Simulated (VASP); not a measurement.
Crystal: Li3Mg.

```xyz
4
Lattice="4.3000 0.0000 0.0000 0.0000 4.3000 0.0000 0.0000 0.0000 4.3000" Properties=species:S:1:pos:R:3 pbc="T T T"
Mg    0.0000    0.0000    0.0000
Li    0.0000    2.1500    2.1500
Li    2.1500    0.0000    2.1500
Li    2.1500    2.1500    0.0000
```

```yaml
Program: VASP 6.6.1
Task: relaxation of cell and atoms
Functional: LDA
Potentials_or_basis: VASP PAW LDA potentials, release 64 (Mg, Li_sv)
Cutoff: 750 eV
k_mesh: 5 × 5 × 5
Occupations: methfessel-paxton, width 0.05 eV
Spin: no spin polarisation
```

At the start: pressure -1.0 GPa; volume 19.88 Å³/atom.

Question: How do energy, volume and symmetry change on relaxing?

Answer: Over 3 steps the energy falls by 3.2 meV/atom and the volume is 18.81 Å³/atom (-5.4 %); space group Pm-3m (No. 221, to 0.1 Å) before and after.

Step by step:
```csv
step,energy change (eV),largest force (eV/Å),pressure (GPa),volume (Å³)
1,0.0000,0.0000,-1.02,79.51
2,-0.0069,0.0000,-0.69,78.06
3,-0.0127,0.0000,0.05,75.23
```

Final structure:
```
CELL_PARAMETERS angstrom
4.22148 0.00000 0.00000
0.00000 4.22148 0.00000
0.00000 0.00000 4.22148
ATOMIC_POSITIONS crystal
Mg 0.00000 0.00000 0.00000
Li 0.00000 0.50000 0.50000
Li 0.50000 0.00000 0.50000
Li 0.50000 0.50000 0.00000
```

Timing: the LDA cell relaxation behind this (4 atoms in its input) took 21 s of wall time on one MPI rank of Intel Xeon 8481C. The command was `mpirun -np 1 vasp_std > vasp.out`. The host was shared, so the time is rough.
